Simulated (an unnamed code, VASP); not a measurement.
## Two plane-wave programs on CaO

Contents of INCAR:

```
PREC = Accurate
ENCUT = 520
EDIFF = 1E-6
ISMEAR = 0
SIGMA = 0.05
LREAL = False
LASPH = True
NELM = 80
ALGO = Normal
ISIF = 2
LWAVE = False
LCHARG = False
GGA = PE
NBANDS = 24
```

Contents of KPOINTS:

```
regular mesh
0
Gamma
  9 9 6
```

File POSCAR:

```
CaO
1.0
    3.8282227610      0.0000000000      0.0000000000
   -1.9141113805      3.3153381623      0.0000000000
    0.0000000000      0.0000000000      4.9805178120
Ca O
2 2
Direct
    0.3333333333      0.6666666667      0.7500000000
    0.6666666667      0.3333333333      0.2500000000
    0.3333333333      0.6666666667      0.2500000000
    0.6666666667      0.3333333333      0.7500000000
```

Input for the unnamed code:

```yaml
crystal:
  lattice:
    - [3.828222761, 0.0, 0.0]
    - [-1.9141113805, 3.3153381623, 0.0]
    - [0.0, 0.0, 4.980517812]
  atoms:
    - { symbol: Ca, position: [0.3333333333, 0.6666666667, 0.75] }
    - { symbol: Ca, position: [0.6666666667, 0.3333333333, 0.25] }
    - { symbol: O, position: [0.3333333333, 0.6666666667, 0.25] }
    - { symbol: O, position: [0.6666666667, 0.3333333333, 0.75] }
basis:
  ecutwfc: 520.0
kpoints:
  mp_grid: { grid: [9, 9, 6] }
hamiltonian:
  xc: pbe
scf:
  occupations: { method: gaussian, width: 0.05 }
output:
  forces: true
  stress: true
  eigenvalues: true
```

Alike in both runs: task single point; functional PBE; k mesh 9 × 9 × 6; occupations gaussian, width 0.05 eV; no spin polarisation.

```csv
,VASP,unnamed code
version,VASP 6.6.1,unnamed code
potentials or method,"VASP PAW PBE potentials, release 64 (Ca_sv, O)","scalar-relativistic, plane waves, PAW"
plane-wave cutoff (eV),520,520
valence electrons in the cell,32,32
```

The unnamed code gave:

```
gap on the k mesh at the Fermi level (eV)                     : 3.51
least direct gap on the mesh (eV)                             : 3.51
pressure (GPa)                                                : 6.0
traceless stress, the component that is largest in VASP (GPa) : -7.35
```

Question: Estimate VASP's values.

Answer: gap on the k mesh at the Fermi level (eV): 3.50; least direct gap on the mesh (eV): 3.50; pressure (GPa): 6.6; traceless stress, the component that is largest in VASP (GPa): -7.65.

Time and hardware:

- unnamed code: 7.5 s of wall time on 1 thread of an Arm Neoverse N1, started by `dft run input.yaml --threads 1 --pin off --max-ram 2048MiB --backend cpu --events-out ev --progress --plain --runs-dir out`.

Each time is that of a single run on a shared host, so it is rough. A run may also have computed things that aren't shown. The unnamed code was a development build.
